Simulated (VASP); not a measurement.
Input of a VASP 6.6.1 run:

File INCAR:

```
PREC = Accurate
ENCUT = 520
EDIFF = 1E-7
ISMEAR = -1
SIGMA = 0.05
LREAL = F
LASPH = T
NELM = 60
ALGO = Normal
ISIF = 2
LWAVE = F
LCHARG = F
GGA = PE
NBANDS = 12
```

File KPOINTS:

```
Automatic mesh
0
Gamma
  16 16 16
```

File POSCAR:

```
Hg
1.0
   -1.9069389105      1.9069389105      1.9458560311
    1.9069389105     -1.9069389105      1.9458560311
    1.9847731517      1.9847731517     -1.9458560311
Hg
1
Direct
    0.0000000000      0.0000000000      0.0000000000
```

Potentials or basis: VASP PAW PBE potentials, release 64 (Hg).

Launch:

```console
$ cat potpaw_PBE.64/Hg/POTCAR > POTCAR
$ mpirun -np 1 vasp_std > vasp.out
```

Problem. What does it give for the band gap on the k mesh?

Solution. Zero (band 6 reaches 2.92 eV, above the bottom of band 7 at 0.55 eV).

Problem. What does it give for the pressure?

Solution. 0.1 GPa.

Stress tensor (GPa, compression positive):
```
 0.04 -0.13  0.00
-0.13  0.04  0.00
 0.00  0.00  0.13
```

Caveat: the cell differs from its parent crystal (xy shear strain of +4 %); spin-orbit coupling is left out, which moves the levels of the heavy elements.

Run time: the PBE single point behind this took 90 s (wall time) on one MPI rank of Intel Xeon Platinum 8488C (Sapphire Rapids). The host was shared, so the time is rough.
